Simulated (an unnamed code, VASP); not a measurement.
## Two plane-wave programs on Li2Se

INCAR

```
SYSTEM = Li2Se
ALGO = Normal
EDIFF = 1E-7
EDIFFG = -0.002
ENCUT = 750
GGA = PS
GGA_COMPAT = .False.
IBRION = 2
ISIF = 3
ISMEAR = -1
LASPH = .True.
LCHARG = .False.
LREAL = .False.
LWAVE = .False.
NELM = 120
NELMIN = 4
NSW = 100
PREC = Accurate
SIGMA = 0.05
```

The input KPOINTS:

```
k-points
0
Gamma
  12 12 12
  0 0 0
```

Contents of POSCAR:

```
Li2Se
1.0
    3.0025000000      3.0025000000      0.0000000000
   -3.0025000000      3.0025000000      0.0000000000
    0.0000000000      3.0025000000      3.0025000000
Li Se
2 1
Direct
    0.2500000000      0.7500000000      0.5000000000
    0.7500000000      0.2500000000      0.5000000000
    0.0000000000      0.0000000000      0.0000000000
```

Input for the unnamed code:

```yaml
crystal:
  lattice:
    - [3.0025, 3.0025, 0.0]
    - [-3.0025, 3.0025, 0.0]
    - [0.0, 3.0025, 3.0025]
  atoms:
    - { symbol: Li, position: [0.25, 0.75, 0.5] }
    - { symbol: Li, position: [0.75, 0.25, 0.5] }
    - { symbol: Se, position: [0.0, 0.0, 0.0] }
kpoints:
  mp_grid: { grid: [12, 12, 12] }
scf:
  occupations: { method: fermi_dirac, width: 0.05 }
hamiltonian:
  xc: pbesol
  pseudopotentials: { kind: paw }
relax:
  f_tol: 0.002
  max_steps: 80
  cell: {}
output:
  forces: true
  stress: true
```

Alike in both runs: task relaxation of cell and atoms; functional PBEsol; k mesh 12 × 12 × 12; occupations fermi-dirac, width 0.05 eV; no spin polarisation.

```csv
,VASP,unnamed code
version,VASP 6.6.1,unnamed code
potentials or method,"VASP PAW PBE potentials, release 64 (Li_sv, Se)","PAW with the unnamed code's default frozen-core files, scalar-relativistic"
plane-wave cutoff (eV),750,420
valence electrons in the cell,12,22
```

|  | VASP | unnamed code | unnamed code less VASP |
| --- | --- | --- | --- |
| relaxed volume (Å³/atom) | 17.52 | 17.51 | -0.014 |
| relaxed length of the cell vector where the two differ most in proportion (Å) | 4.205 | 4.204 | -0.0011 |

VASP's potentials were made for PBE, not for PBEsol. VASP's potentials hold 12 valence electrons a cell and the unnamed code's 22, so a difference there can come from the potentials and not from the codes.

How long it took:

- unnamed code: 10 s of wall time on 1 thread of an Arm Neoverse V1, started by `dft run input.yaml --threads 1 --pin off --max-ram 3072MiB --backend cpu --events-out ev --progress --plain --runs-dir out`.

Each run was timed once on a host shared with other jobs, which can slow it. The unnamed code's time covers its whole relaxation, of 4 steps. The unnamed code was a development build. These times show the scale of the cost.
